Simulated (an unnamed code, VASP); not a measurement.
# One calculation of F, two programs

```xyz
4
Lattice="2.9440 -1.8712 0.3107 2.9440 1.8712 0.3107 -0.8733 0.0000 7.0482" Properties=species:S:1:pos:R:3 pbc="T T T"
F     4.3541   -0.6143    0.9516
F     1.0973   -0.6143    3.1938
F     0.6606    0.6143    6.7179
F     3.9174    0.6143    4.4757
```

Alike in both runs: task single point; functional PBE; dispersion D3(BJ); k mesh 8 × 8 × 4; occupations gaussian, width 0.05 eV; no spin polarisation.

|  | VASP | unnamed code |
| --- | --- | --- |
| version | VASP 6.6.1 | unnamed code |
| potentials or method | VASP PAW PBE potentials, release 64 (F) | scalar-relativistic, plane waves, PAW |
| plane-wave cutoff (eV) | 520 | 520 |
| valence electrons in the cell | 28 | 28 |

```tsv
	VASP	unnamed code	unnamed code less VASP
gap on the k mesh at the Fermi level (eV)	6.75	6.80	+0.050
least direct gap on the mesh (eV)	6.80	6.85	+0.049
rms of the force components (eV/Å)	12.026	10.512	-1.5138
```

Atom by atom the forces differ by 1.514 eV/Å (rms over components).

Noted on VASP's run: the standard files for N, O and F lose accuracy on very short bonds.

Cost of the runs:

|  | VASP | unnamed code |
| --- | --- | --- |
| wall time | not given | 4.9 s |
| run on | 1 core | 1 thread |
| processor | Intel Xeon 6975P-C (Granite Rapids) | Arm Neoverse V2 |
| launch command | `mpirun -np 1 vasp_std > vasp.out` | `dft run input.yaml --threads 1 --pin off --max-ram 2048MiB --backend cpu --events-out ev --progress --plain --runs-dir out` |

Each run was timed once on a host shared with other jobs, which can slow it. A run may also have computed things that aren't shown. The unnamed code was a development build. These times show the scale of the cost.
